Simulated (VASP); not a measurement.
InP: single point with PBE

InP:

```xyz
2
Lattice="0.0000 2.8953 2.8953 2.8953 0.0000 2.8953 2.8953 2.8953 0.0000" Properties=species:S:1:pos:R:3 pbc="T T T"
In    0.0000    0.0000    0.0000
P     1.4477    1.4477    1.4477
```

- Program: VASP 6.6.1
- Task: single point
- Functional: PBE
- Potentials or basis: VASP PAW PBE potentials, release 64 (In_d, P)
- Cutoff: 500 eV
- k mesh: 10 × 10 × 10
- Occupations: gaussian, width 0.01 eV
- Spin: no spin polarisation

- Pressure: 6.2 GPa
- Band gap on the k mesh: 0.91 eV

Levels at points of the mesh, in eV from the valence-band top:
```tsv
k point	band 5	band 6	band 7	band 8	band 9	band 10	band 11	band 12	band 13	band 14
(0.00, 0.00, 0.00)	-14.09	-11.77	0.00	0.00	0.00	0.91	4.09	4.09	4.09	8.75
(0.50, 0.00, 0.00)	-14.08	-9.92	-5.93	-1.03	-1.03	1.59	4.81	4.81	7.17	9.65
(0.50, 0.50, 0.00)	-14.05	-9.23	-5.91	-2.44	-2.44	1.70	2.26	9.44	9.84	9.84
```

Wall time 36 s on 1 thread of Intel Xeon 8481C (shared host), peak memory 0.19 GiB.

Caveat: the cell stands under pressure; spin-orbit coupling is left out, which moves the levels of the heavy elements.
